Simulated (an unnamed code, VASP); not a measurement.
## MgO3 in VASP and in the unnamed code

The input INCAR:

```
ALGO = Normal
EDIFF = 1E-7
EDIFFG = -0.04
ENCUT = 600
GGA = PE
IBRION = 2
ISIF = 3
ISMEAR = 0
ISPIN = 2
LASPH = T
LCHARG = F
LORBIT = 11
LREAL = F
LWAVE = F
MAGMOM = 0 1 1 1
NELM = 150
NSW = 90
PREC = Accurate
SIGMA = 0.1
```

KPOINTS

```
k-points
0
Gamma
  6 6 6
```

The input POSCAR:

```
MgO3
1.0
   -2.3044918200      2.3044918200      2.3044918200
    2.3044918200     -2.3044918200      2.3044918200
    2.3044918200      2.3044918200     -2.3044918200
Mg O
1 3
Direct
    0.0000000000      0.0000000000      0.0000000000
    0.0000000000      0.5000000000      0.5000000000
    0.5000000000      0.0000000000      0.5000000000
    0.5000000000      0.5000000000      0.0000000000
```

Input for the unnamed code:

```yaml
crystal:
  lattice:
    - [-2.30449182, 2.30449182, 2.30449182]
    - [2.30449182, -2.30449182, 2.30449182]
    - [2.30449182, 2.30449182, -2.30449182]
  atoms:
    - { symbol: Mg, position: [0.0, 0.0, 0.0] }
    - { symbol: O, position: [0.0, 0.5, 0.5], spin: 1.0 }
    - { symbol: O, position: [0.5, 0.0, 0.5], spin: 1.0 }
    - { symbol: O, position: [0.5, 0.5, 0.0], spin: 1.0 }
basis:
  ecutwfc: 420
kpoints:
  mp_grid: { grid: [6, 6, 6] }
hamiltonian:
  xc: pbe
scf:
  occupations: { method: gaussian, width: 0.1 }
  lower_state_search: "off"
output:
  forces: true
  stress: true
  eigenvalues: true
  populations: true
magnetization:
  spin_polarized: true
relax:
  adjacent_minimum: "off"
  f_tol: 0.04
  max_steps: 70
  cell: { stress_tol: 0.4 }
```

Alike in both runs: task relaxation of cell and atoms; functional PBE; k mesh 6 × 6 × 6; occupations gaussian, width 0.1 eV; collinear spin.

|  | VASP | unnamed code |
| --- | --- | --- |
| version | VASP 6.6.1 | unnamed code |
| potentials or method | VASP PAW PBE potentials, release 64 (Mg, O), cutoff 600 eV | scalar-relativistic, plane waves, PAW |
| valence electrons in the cell | 20 | 28 |

|  | VASP | unnamed code | unnamed code less VASP |
| --- | --- | --- | --- |
| gap on the k mesh at the Fermi level, each at its own relaxed structure (eV) | none | none | - |
| net moment per atom (μB) | 0.25 | 0.25 | 0.000 |
| size of the moment on the site where the two differ most (μB) | 0.29 | 0.31 | +0.023 |
| relaxed volume (Å³/atom) | 9.11 | 9.14 | +0.030 |
| relaxed cell length with the largest relative difference (Å) | 3.617 | 3.621 | +0.0040 |

Site moments also hang on the region over which each program counts them. A gap of «none» marks a metal or a gap that the smearing closes. VASP's potentials hold 20 valence electrons a cell and the unnamed code's 28, so a difference there can come from the potentials and not from the codes.

Noted on VASP's run: the volume moved by over 15 %.

Time and hardware:

- unnamed code: 15 s of wall time on 1 thread of an Arm Neoverse V1, started by `dft run input.yaml --threads 1 --pin off --max-ram 2048MiB --backend cpu --events-out ev --progress --plain --runs-dir out`.

Each run was timed once on a shared host, so it is rough. The unnamed code's time covers its whole relaxation, of 8 steps. The unnamed code was a development build. These times show the scale of the cost.
